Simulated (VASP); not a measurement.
A run of VASP 6.6.1:

Contents of INCAR:

```
SYSTEM = InSb2As3
PREC = Accurate ; ENCUT = 520
EDIFF = 1E-6 ; ISMEAR = 0
SIGMA = 0.1 ; LREAL = .FALSE.
LASPH = .TRUE. ; NELM = 60
ALGO = Normal ; ISIF = 2
LWAVE = .FALSE. ; LCHARG = .TRUE.
GGA = PE ; LELF = .TRUE.
LVHAR = .TRUE. ; NBANDS = 28
```

Contents of KPOINTS:

```
Automatic mesh
0
G
  10 10 4
  0 0 0
```

File POSCAR:

```
InSb2As3
1.0
    3.9620334190      0.0000000000      0.0000000000
    0.0000000000      3.9620334190      0.0000000000
    0.0000000000      0.0000000000     10.5956414039
In Sb As
1 2 3
Direct
    0.0000000000      0.0000000000      0.0000000000
    0.0000000000      0.0000000000      0.2873909978
    0.0000000000      0.0000000000      0.7126090022
    0.5000000000      0.0000000000      0.5000000000
    0.0000000000      0.5000000000      0.5000000000
    0.5000000000      0.5000000000      0.0000000000
```

Potentials or basis: VASP PAW PBE potentials, release 64 (In_d, Sb, As).

Run with:

```bash
$ cat potpaw_PBE.64/In_d/POTCAR potpaw_PBE.64/Sb/POTCAR potpaw_PBE.64/As/POTCAR > POTCAR
$ mpirun -np 1 vasp_std > vasp.out
```

Hardware: 1 thread of Intel Xeon 8259CL, on a shared host.

Problem. How long does it take, and how much memory?

Solution. Run time: 6.9 min on 1 thread of Intel Xeon 8259CL (shared host), peak memory 0.46 GiB. Counts: scf iterations 14, k points 63.
